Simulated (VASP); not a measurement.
# MnSb (P6_3/mmc) in VASP: notebook, part 2 of 2

VASP 6.6.1.

### 4 Single point, PBEsol, collinear spin, ferromagnetic start

The input, INCAR:

```
SYSTEM = MnSb
PREC     = Accurate       ! precision mode
ENCUT    = 680            ! plane-wave cutoff, eV
EDIFF    = 1E-6           ! SCF threshold, eV
ISMEAR   = -1             ! smearing method
SIGMA    = 0.05           ! smearing width, eV
LREAL    = .FALSE.        ! projectors in reciprocal space
LASPH    = .TRUE.         ! aspherical terms in the spheres
NELM     = 200            ! most SCF steps
ALGO     = Normal         ! electronic algorithm
ISIF     = 2              ! what is computed and relaxed
LWAVE    = .FALSE.        ! write WAVECAR
LCHARG   = .FALSE.        ! write CHGCAR
ISPIN    = 2              ! spin polarisation
MAGMOM   = 0 0 1 1        ! initial moments
LORBIT   = 11             ! projections on sites
NUPDOWN  = 2.0            ! fixed moment
LMAXMIX  = 4              ! l up to which the mixer works
GGA      = PS             ! functional
NBANDS   = 42             ! bands
GGA_COMPAT= .FALSE.
```

The input, KPOINTS:

```
regular mesh
0
G
  6 6 4
  0 0 0
```

The input, POSCAR:

```
MnSb
1.0
    4.1500000000      0.0000000000      0.0000000000
   -2.0750000000      3.5940054257      0.0000000000
    0.0000000000      0.0000000000      5.7800000000
Sb Mn
2 2
Direct
    0.6666666667      0.3333333333      0.7500000000
    0.3333333333      0.6666666667      0.2500000000
    0.0000000000      0.0000000000      0.5000000000
    0.0000000000      0.0000000000      0.0000000000
```

Potentials or basis: VASP PAW PBE potentials, release 64 (Sb_d_GW, Mn_sv).

The run is started by

```sh
cat potpaw_PBE.64/Sb_d_GW/POTCAR potpaw_PBE.64/Mn_sv/POTCAR > POTCAR
mpirun -np 1 vasp_std > vasp.out
```

OUTCAR:

```text
SYSTEM = MnSb
   PREC = Accurate
   ENCUT = 680
   EDIFF = 1E-6
   ISMEAR = -1
   LREAL = .FALSE.
   LASPH = .TRUE.
   NELM = 200
   ISIF = 2
   ISPIN = 2
   LORBIT = 11
   NUPDOWN = 2.0
   GGA = PS

 ion  position               nearest neighbor table
   1  0.667  0.333  0.750-   3 2.80   4 2.80   3 2.80   4 2.80   3 2.80   4 2.80
   2  0.333  0.667  0.250-   3 2.80   4 2.80   3 2.80   4 2.80   3 2.80   4 2.80
   3  0.000  0.000  0.500-   1 2.80   2 2.80   2 2.80   1 2.80   1 2.80   2 2.80
   4  0.000  0.000  0.000-   1 2.80   2 2.80   2 2.80   1 2.80   1 2.80   2 2.80

  LATTYP: Found a hexagonal cell.
 ALAT       =     4.1500000000
 C/A-ratio  =     1.3927710843

  Lattice vectors:

 A1 = (   4.1500000000,   0.0000000000,   0.0000000000)
 A2 = (  -2.0750000000,   3.5940054257,   0.0000000000)
 A3 = (   0.0000000000,   0.0000000000,   5.7800000000)

Analysis of symmetry for initial positions (statically):
=====================================================================
 Subroutine PRICEL returns:
 Original cell was already a primitive cell.

 Routine SETGRP: Setting up the symmetry group for a
 hexagonal supercell.

 Subroutine GETGRP returns: Found 24 space group operations
 (whereof 12 operations were pure point group operations)
 out of a pool of 24 trial point group operations.

The static configuration has the point symmetry D_3d.
 The point group associated with its full space group is D_6h.

Analysis of symmetry for dynamics (positions and initial velocities):
=====================================================================
 Subroutine PRICEL returns:
 Original cell was already a primitive cell.

 Routine SETGRP: Setting up the symmetry group for a
 hexagonal supercell.

 Subroutine GETGRP returns: Found 24 space group operations
 (whereof 12 operations were pure point group operations)
 out of a pool of 24 trial point group operations.

The dynamic configuration has the point symmetry D_3d.
 The point group associated with its full space group is D_6h.

Analysis of structural, dynamic, and magnetic symmetry:
=====================================================================
 Subroutine PRICEL returns:
 Original cell was already a primitive cell.

 Routine SETGRP: Setting up the symmetry group for a
 hexagonal supercell.

 Subroutine GETGRP returns: Found 24 space group operations
 (whereof 12 operations were pure point group operations)
 out of a pool of 24 trial point group operations.

The overall configuration has the point symmetry D_3d.
 The point group associated with its full space group is D_6h.

 Subroutine INISYM returns: Found 24 space group operations
 (whereof 12 operations are pure point group operations),
 and found     1 'primitive' translations

----------------------------------------------------------------------------------------

                                     Primitive cell

  volume of cell :      86.2094

  direct lattice vectors                    reciprocal lattice vectors
     4.150000000  0.000000000  0.000000000     0.240963855  0.139120547  0.000000000
[... 84 lines left out ...]
   ENCUT  =  680.0 eV  49.98 Ry    7.07 a.u.   8.82  8.82 12.29*2*pi/ulx,y,z
   NELM   =    200;   NELMIN=  2; NELMDL= -5     # of ELM steps
   EDIFF  = 0.1E-05   stopping-criterion for ELM
   LREAL  =      F    real-space projection
   EDIFFG = 0.1E-04   stopping-criterion for IOM
   NSW    =      0    number of steps for IOM
   IBRION =     -1    ionic relax: 0-MD 1-quasi-New 2-CG
   NFREE  =      0    steps in history (QN), initial steepest desc. (CG)
   ISIF   =      2    stress and relaxation
   ISYM   =      2    0-nonsym 1-usesym 2-fastsym
   POTIM  = 0.5000    time-step for ionic-motion
   TEBEG  =    0.0;   TEEND  =   0.0 temperature during run
   PSTRESS=    0.0 pullay stress
   NELECT =      60.0000    total number of electrons
   NUPDOWN=       2.0000    fix difference up-down
   EMIN   =  10.00;   EMAX   =-10.00  energy-range for DOS
   EFERMI =   0.00;   METHOD = LEGACY
   ISMEAR =    -1;   SIGMA  =   0.05  broadening in eV -4-tet -1-fermi 0-gaus
   EFERMI_NEDOS =   21; number of points for ismear=-14 and -15
   IALGO  =     38    algorithm
   IMIX   =      4    mixing-type and parameters
     AMIX     =   0.40;   BMIX     =  1.00
     AMIX_MAG =   1.60;   BMIX_MAG =  1.00
  volume/ion in A,a.u.               =      21.55       145.44
  Fermi-wavevector in a.u.,A,eV,Ry     =   1.450798  2.741611 28.637755  2.104816
  Thomas-Fermi vector in A             =   2.568369
   LORBIT       =     11    0 simple, 1 ext, 2 COOP (PROOUT), +10 PAW based schemes
   GGA     = PS    functional components
   LHFCALC =     F    Hartree Fock is set to
   AEXX    =    0.0000 exact exchange contribution
   IVDW    =     0    specifies the selected vdW correction
   LEPSILON=     F    determine dielectric tensor
   LRPA    =     F    only Hartree local field effects (RPA)
 spin polarized calculation
  energy-cutoff  :      680.00
  volume of cell :       86.21
 maximum number of plane-waves:      3493
 NGX is ok and might be reduce to    36

 number of electron      59.9999977 magnetization       2.0000001

 Free energy of the ion-electron system (eV)
  ---------------------------------------------------
  ext. energy  EPLUGINS =         0.00000000
  ---------------------------------------------------
  free energy    TOTEN  =       -26.87405421 eV

  energy without entropy =      -26.80298309  energy(sigma->0) =      -26.83851865

 E-fermi :   6.9387     XC(G=0): -11.0847

 val. band max:        6.9214363248   @ k =   0.5000   0.0000   0.2500
 cond. band min:       6.2649390606   @ k =   0.1667   0.1667   0.2500
 fundamental gap:     -0.6564972642
 Fermi energy:         6.2627629527

 spin component 1

 k-point     1 :       0.0000    0.0000    0.0000
  band No.  band energies     occupation
      1     -72.5413      1.00000
      2     -72.5340      1.00000
      3     -41.5019      1.00000
      4     -41.4177      1.00000
      5     -41.4045      1.00000
      6     -41.4045      1.00000
[... 934 lines left out ...]
     41      14.9691      0.00000
     42      15.2252      0.00000
 Fermi energy:         6.9386542384

 spin component 2

 k-point     1 :       0.0000    0.0000    0.0000
  band No.  band energies     occupation
      1     -71.2864      1.00000
      2     -71.2786      1.00000
      3     -40.3243      1.00000
      4     -40.2344      1.00000
      5     -40.1506      1.00000
      6     -40.1506      1.00000
[... 934 lines left out ...]
     41      15.0601      0.00000
     42      15.4737      0.00000

------------------------ aborting loop because EDIFF is reached ----------------------------------------

  FORCE on cell =-STRESS in cart. coord.  units (eV):
  Direction    XX          YY          ZZ          XY          YZ          ZX
  --------------------------------------------------------------------------------------
  -------------------------------------------------------------------------------------
  Total       -9.2894179     -9.2894179    -11.6006061      0.0000000      0.0000000      0.0000000
  in kB     -172.6411892   -172.6411892   -215.5939644      0.0000000      0.0000000      0.0000000
  external PRESSURE =    -186.9587809 kB  Pullay stress =       0.0000000 kB

 VOLUME and BASIS-vectors are now :
 -----------------------------------------------------------------------------
  energy-cutoff  :      680.00
  volume of cell :       86.21
      direct lattice vectors                 reciprocal lattice vectors
     4.150000000  0.000000000  0.000000000     0.240963855  0.139120547  0.000000000
    -2.075000000  3.594005426  0.000000000     0.000000000  0.278241094  0.000000000
     0.000000000  0.000000000  5.780000000     0.000000000  0.000000000  0.173010381

 POSITION                                       TOTAL-FORCE (eV/Angst)
 -----------------------------------------------------------------------------------
      2.07500      1.19800      4.33500         0.000000      0.000000      0.000000
     -0.00000      2.39600      1.44500         0.000000     -0.000000      0.000000
      0.00000      0.00000      2.89000        -0.000000      0.000000      0.000000
      0.00000      0.00000      0.00000         0.000000      0.000000      0.000000
 -----------------------------------------------------------------------------------
    total drift:                               -0.000000     -0.000000      0.000000

  FREE ENERGIE OF THE ION-ELECTRON SYSTEM (eV)
  ---------------------------------------------------
  free  energy   TOTEN  =       -26.8740542064 eV

  energy  without entropy=      -26.8029830894  energy(sigma->0) =      -26.83851865

 total charge

# of ion       s       p       d       f       tot
--------------------------------------------------
    1        1.235   1.427  10.022   0.015  12.698
    2        1.235   1.427  10.022   0.015  12.698
    3        2.153   6.008   4.752   0.000  12.913
    4        2.153   6.008   4.752   0.000  12.913
--------------------------------------------------
tot          6.776  14.870  29.547   0.029  51.222

 magnetization (x)

# of ion       s       p       d       f       tot
--------------------------------------------------
    1       -0.009  -0.108  -0.005   0.001  -0.121
    2       -0.009  -0.108  -0.005   0.001  -0.121
    3        0.003  -0.000   1.125   0.000   1.128
    4        0.003  -0.000   1.125   0.000   1.128
--------------------------------------------------
tot         -0.011  -0.216   2.239   0.002   2.014
```

Wall time 7.7 min (1 thread of Intel Xeon Platinum 8259CL at 2.50GHz (Skylake/Cascade Lake), shared host); peak memory 0.39 GiB.

Results:

```yaml
Free_energy: -26.8741 eV
Pressure: -18.7 GPa
Net_moment: 2.00 μB per cell
Site_moments: Sb -0.12; Mn +1.13 μB
Valence_electrons_inside_the_program's_atomic_spheres: Sb 12.70; Mn 12.91
```

Stress tensor (GPa, compression positive):
```
-17.26   0.00   0.00
  0.00 -17.26   0.00
  0.00   0.00 -21.56
```

Caveat: the cell stands under tension; the PAW data sets were made with another functional, which shifts forces and pressure a little; spin-orbit coupling is left out, which moves the levels of the heavy elements; the total moment is fixed, so each spin has its own Fermi level and the state may be an excited one; the run started ferromagnetic, and an antiferromagnetic order may lie lower in energy.

### 5 Overview

```tsv
level	potentials or basis	fixed moment (μB)	k mesh	pressure (GPa)	moment (μB)
LDA	VASP PAW LDA potentials, release 64 (Sb_d_GW, Mn_sv)	-	7 × 7 × 5	-11.4	6.40
PBEsol	VASP PAW PBE potentials, release 64 (Sb_d_GW, Mn_sv)	16.0	6 × 6 × 4	39.4	16.00
PBEsol	VASP PAW PBE potentials, release 64 (Sb_d_GW, Mn_sv)	2.0	6 × 6 × 4	-18.7	2.00
```

Alike in all rows: task single point; spin collinear, ferromagnetic start; cell as given; cutoff (eV) 680; smearing fermi-dirac 0.05 eV.

Caveats: spin-orbit coupling is left out, which moves the levels of the heavy elements; the run started ferromagnetic, and an antiferromagnetic order may lie lower in energy; the cell stands under tension (at least some runs); the PAW data sets were made with another functional, which shifts forces and pressure a little (at least some runs); the total moment is fixed, so each spin has its own Fermi level and the state may be an excited one (at least some runs); the cell stands under pressure (at least some runs).

Absolute energies hang on the potentials; compare differences alone.
